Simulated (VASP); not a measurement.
# CoPdO2 (R-3m) in VASP: single point with PBE+U

Aim: the single point of CoPdO2 with PBE+U.

Program: VASP 6.6.1. These are calculated values, not measurements. Logs are shortened: lines on timing, memory, paths and dates and some standing lists are left out, and cuts for length are marked.

## Step 1: The cell of the first run

Symmetry: R-3m, No. 166, trigonal system. Conventional cell: a = 2.866 Å, b = 2.866 Å, c = 17.833 Å, α = 90.00°, β = 90.00°, γ = 120.00°. Within 2.5 Å of Co (site symmetry -3m) lie 6 O at 1.92 Å. Within 2.7 Å of Pd (site symmetry -3m) lie 2 O at 2.00 Å. O (site symmetry 3m) has 3 Co at 1.92 Å and 1 Pd at 2.00 Å and 3 O at 2.55 Å within 2.6 Å.

## Step 2: Single point, PBE+U

The input, INCAR:

```
SYSTEM = CoPdO2
  PREC = Accurate
  ENCUT = 520
  EDIFF = 1E-6
  ISMEAR = 0
  SIGMA = 0.1
  LREAL = .False.
  LASPH = .True.
  NELM = 150
  ALGO = Normal
  ISIF = 2
  LWAVE = .False.
  LCHARG = .False.
  LMAXMIX = 4
  LDAU = .True.
  LDAUTYPE = 2
  LDAUL = 2 -1 -1
  LDAUU = 3.32 0 0
  LDAUJ = 0 0 0
  LDAUPRINT = 1
  GGA = PE
  NBANDS = 24
  ISYM = 0
```

The input, KPOINTS:

```
Automatic mesh
0
Gamma
  12 12 6
  0 0 0
```

The input, POSCAR:

```
CoPdO2
1.0
    2.8661014866      0.0000000000      0.0000000000
   -1.4330507433      2.4821166973      0.0000000000
    1.4330507433      0.8273722324      5.9444221745
Co Pd O
1 1 2
Direct
    0.0000000000      0.5000000000      0.5000000000
    0.0000000000      0.0000000000      0.0000000000
    0.2245825276      0.1122912638      0.6631262086
    0.7754174724      0.8877087362      0.3368737914
```

Potentials or basis: VASP PAW PBE potentials, release 64 (Co, Pd, O).

Command:

```console
cat potpaw_PBE.64/Co/POTCAR potpaw_PBE.64/Pd/POTCAR potpaw_PBE.64/O/POTCAR > POTCAR
mpirun -np 1 vasp_std > vasp.out
```

OUTCAR:

```text
SYSTEM = CoPdO2
   PREC = Accurate
   ENCUT = 520
   EDIFF = 1E-6
   ISMEAR = 0
   LREAL = .False.
   LASPH = .True.
   NELM = 150
   ISIF = 2
   GGA = PE
   ISYM = 0

 ion  position               nearest neighbor table
   1  0.000  0.500  0.500-   3 1.92   4 1.92   4 1.92   3 1.92   4 1.92   3 1.92
   2  0.000  0.000  0.000-   3 2.00   4 2.00
   3  0.225  0.112  0.663-   1 1.92   1 1.92   1 1.92   2 2.00
   4  0.775  0.888  0.337-   1 1.92   1 1.92   1 1.92   2 2.00

IMPORTANT INFORMATION: All symmetrisations will be switched off!
NOSYMM: (Re-)initialisation of all symmetry stuff for point group C_1.

----------------------------------------------------------------------------------------

                                     Primitive cell

  volume of cell :      42.2886

  direct lattice vectors                    reciprocal lattice vectors
     2.866101487  0.000000000  0.000000000     0.348905998  0.201440972 -0.112149953
    -1.433050743  2.482116697  0.000000000     0.000000000  0.402881944 -0.056074976
     1.433050743  0.827372232  5.944422174     0.000000000  0.000000000  0.168224929

  length of vectors
     2.866101487  2.866101487  6.170440360     0.418200278  0.406765613  0.168224929

  position of ions in fractional coordinates (direct lattice)
     0.000000000  0.500000000  0.500000000
     0.000000000  0.000000000  0.000000000
     0.224582528  0.112291264  0.663126209
     0.775417472  0.887708736  0.336873791

  ion indices of the primitive-cell ions
   primitive index   ion index
                 1           1
                 2           2
                 3           3
                 4           4

----------------------------------------------------------------------------------------

 KPOINTS: Automatic mesh

Automatic generation of k-mesh.
 Grid dimensions read from file:
 generate k-points for:   12   12    6

 Generating k-lattice:

  Cartesian coordinates                     Fractional coordinates (reciprocal lattice)
     0.029075500  0.016786748 -0.009345829     0.083333333 -0.000000000  0.000000000
[... 125 lines left out ...]

 onsite density matrix

spin component  1

  0.7723 -0.0000 -0.0000  0.2695  0.0000
 -0.0000  0.5847  0.0000  0.0000  0.2695
 -0.0000  0.0000  0.9663  0.0000 -0.0000
  0.2695  0.0000  0.0000  0.5847 -0.0000
  0.0000  0.2695 -0.0000 -0.0000  0.7723

spin component  2

  0.7723 -0.0000 -0.0000  0.2695  0.0000
 -0.0000  0.5847  0.0000  0.0000  0.2695
 -0.0000  0.0000  0.9663  0.0000 -0.0000
  0.2695  0.0000  0.0000  0.5847 -0.0000
  0.0000  0.2695 -0.0000 -0.0000  0.7723

 occupancies and eigenvectors

  o =  0.3931  v =  0.2740  0.7182  0.0000 -0.3855 -0.5104  0.0000  0.0000  0.0000  0.0000  0.0000      0.0000  0.0000  0.0000  0.0000  0.0000  0.0000  0.0000  0.0000  0.0000  0.0000
  o =  0.3931  v =  0.0000  0.0000  0.0000  0.0000  0.0000  0.2740  0.7182  0.0000 -0.3855 -0.5104      0.0000  0.0000  0.0000  0.0000  0.0000  0.0000  0.0000  0.0000  0.0000  0.0000
  o =  0.3931  v = -0.5104  0.3855 -0.0000  0.7182 -0.2740  0.0000  0.0000  0.0000  0.0000  0.0000      0.0000  0.0000  0.0000  0.0000  0.0000  0.0000  0.0000  0.0000  0.0000  0.0000
  o =  0.3931  v =  0.0000  0.0000  0.0000  0.0000  0.0000 -0.5104  0.3855 -0.0000  0.7182 -0.2740      0.0000  0.0000  0.0000  0.0000  0.0000  0.0000  0.0000  0.0000  0.0000  0.0000
  o =  0.9638  v =  0.0000  0.0000  0.0000  0.0000  0.0000 -0.4760  0.4703  0.0000 -0.3383  0.6617      0.0000  0.0000  0.0000  0.0000  0.0000  0.0000  0.0000  0.0000  0.0000  0.0000
  o =  0.9638  v = -0.4760  0.4703  0.0000 -0.3383  0.6617  0.0000  0.0000  0.0000  0.0000  0.0000      0.0000  0.0000  0.0000  0.0000  0.0000  0.0000  0.0000  0.0000  0.0000  0.0000
  o =  0.9638  v = -0.6617 -0.3383  0.0002 -0.4703 -0.4760  0.0000  0.0000  0.0000  0.0000  0.0000      0.0000  0.0000  0.0000  0.0000  0.0000  0.0000  0.0000  0.0000  0.0000  0.0000
  o =  0.9638  v =  0.0000  0.0000  0.0000  0.0000  0.0000 -0.6617 -0.3383  0.0002 -0.4703 -0.4760      0.0000  0.0000  0.0000  0.0000  0.0000  0.0000  0.0000  0.0000  0.0000  0.0000
  o =  0.9663  v = -0.0001 -0.0001 -1.0000 -0.0001 -0.0001  0.0000  0.0000  0.0000  0.0000  0.0000      0.0000  0.0000  0.0000  0.0000  0.0000  0.0000  0.0000  0.0000  0.0000  0.0000
  o =  0.9663  v =  0.0000  0.0000  0.0000  0.0000  0.0000 -0.0001 -0.0001 -1.0000 -0.0001 -0.0001      0.0000  0.0000  0.0000  0.0000  0.0000  0.0000  0.0000  0.0000  0.0000  0.0000

 number of electron      31.0000000 magnetization

 Free energy of the ion-electron system (eV)
  ---------------------------------------------------
  ext. energy  EPLUGINS =         0.00000000
  ---------------------------------------------------
  free energy    TOTEN  =       -23.51400083 eV

  energy without entropy =      -23.50595210  energy(sigma->0) =      -23.50997646

 E-fermi :   7.4322     XC(G=0): -12.3010

 val. band max:        7.4284023437   @ k =   0.0833   0.3333   0.5000
 cond. band min:       7.4459663060   @ k =  -0.4167   0.1667  -0.0000
 fundamental gap:      0.0175639622
 Fermi energy:         7.4322458309

 k-point     1 :       0.0000    0.0000    0.0000
  band No.  band energies     occupation
      1     -13.1850      2.00000
      2     -11.3726      2.00000
      3      -1.0402      2.00000
      4       1.6058      2.00000
      5       1.6058      2.00000
      6       2.4243      2.00000
[... 637 lines left out ...]
     23      20.3666      0.00000
     24      20.9356      0.00000

 [... further k-points ...]
[... 5 lines left out ...]
  --------------------------------------------------------------------------------------
  -------------------------------------------------------------------------------------
  Total       -0.3586996     -0.3586507     -0.0770609     -0.0000595      0.0000298      0.0000487
  in kB      -13.5899581    -13.5881055     -2.9195868     -0.0022525      0.0011281      0.0018438
  external PRESSURE =     -10.0325501 kB  Pullay stress =       0.0000000 kB

 VOLUME and BASIS-vectors are now :
 -----------------------------------------------------------------------------
  energy-cutoff  :      520.00
  volume of cell :       42.29
      direct lattice vectors                 reciprocal lattice vectors
     2.866101487  0.000000000  0.000000000     0.348905998  0.201440972 -0.112149953
    -1.433050743  2.482116697  0.000000000     0.000000000  0.402881944 -0.056074976
     1.433050743  0.827372232  5.944422174     0.000000000  0.000000000  0.168224929

 POSITION                                       TOTAL-FORCE (eV/Angst)
 -----------------------------------------------------------------------------------
      0.00000      1.65474      2.97221        -0.000000     -0.000000      0.000058
      0.00000      0.00000      0.00000         0.000000     -0.000000      0.000020
      1.43305      0.82737      3.94190         0.000030      0.000018     -0.084451
      1.43305      2.48212      2.00252        -0.000030     -0.000018      0.084373
 -----------------------------------------------------------------------------------
    total drift:                                0.000001     -0.000000     -0.000273

  FREE ENERGIE OF THE ION-ELECTRON SYSTEM (eV)
  ---------------------------------------------------
  free  energy   TOTEN  =       -23.5140008277 eV

  energy  without entropy=      -23.5059520973  energy(sigma->0) =      -23.50997646
```

Wall time 4.6 min (1 thread of Intel Xeon Platinum 8488C (Sapphire Rapids), shared host); peak memory 0.54 GiB.

What came out:

| Item | Value |
| --- | --- |
| Free energy | -23.5140 eV |
| Pressure | -1.0 GPa |
| Largest force | 0.084 eV/Å |
| Band gap on the k mesh | zero (an odd number of electrons rules out a gap without spin polarisation) |

Forces in eV/Å, atoms in the order of the input:
```
Co   0.000  0.000  0.000
Pd   0.000  0.000  0.000
O    0.000  0.000 -0.084
O    0.000  0.000  0.084
```

Stress tensor (GPa, compression positive):
```
-1.36  0.00  0.00
 0.00 -1.36  0.00
 0.00  0.00 -0.29
```

Eigenvalues of the final occupation matrices:
| site | spin | trace | eigenvalues |
| --- | --- | --- | --- |
| site 1 d | 1 | 3.68 | 0.39 0.39 0.96 0.96 0.97 |
| site 1 d | 2 | 3.68 | 0.39 0.39 0.96 0.96 0.97 |

Caveat: an odd number of electrons without spin polarisation forces a metal; a magnetic or distorted state may lie lower; the run has no spin polarisation; U without spin polarisation on a metal has little footing. Spin polarisation is off, so any magnetic state and its effect on volume and gap are missing.
